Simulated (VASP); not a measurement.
System: SnSeO, a slab with vacuum.

```xyz
3
Lattice="3.5169 0.0000 0.0000 -1.7584 3.0457 0.0000 0.0000 0.0000 29.2993" Properties=species:S:1:pos:R:3 pbc="T T T"
Sn    0.0000    0.0000    9.2525
O     0.0000    2.0305   10.1433
Se    1.7584    1.0152    7.6042
```

Base run:

```yaml
Program: VASP 6.6.1
Functional: PBE
Potentials_or_basis: VASP PAW PBE potentials, release 64 (Sn_d, O, Se)
Cutoff: 520 eV
k_mesh: 12 × 12 × 1
Occupations: fermi-dirac, width 0.02 eV
Spin: no spin polarisation
```

Its results: band gap on the k mesh zero (filled and empty bands touch); largest force 0.520 eV/Å.

Task: The run is repeated on the same cell with these changes: functional from PBE to r2SCAN. What comes out?

Result: Band gap on the k mesh 0.13 eV; largest force 0.067 eV/Å.

Caveats: spin-orbit coupling is left out, which moves the levels of the heavy elements; semilocal functionals underestimate gaps, and a narrow one can read as zero (at least some runs); the PAW data sets were made with another functional, which shifts forces and pressure a little (at least some runs).

A k mesh can miss the band edges.

Wall times with 3 atoms in the input: PBE single point, 2.8 min; r2SCAN single point, 9.4 min. They ran on one MPI rank of Intel Xeon Platinum 8375C (Ice Lake). Launch command: `mpirun -np 1 vasp_std > vasp.out`. The times give a sense of scale, and aren't a controlled comparison. The hosts were shared, so the times are rough.
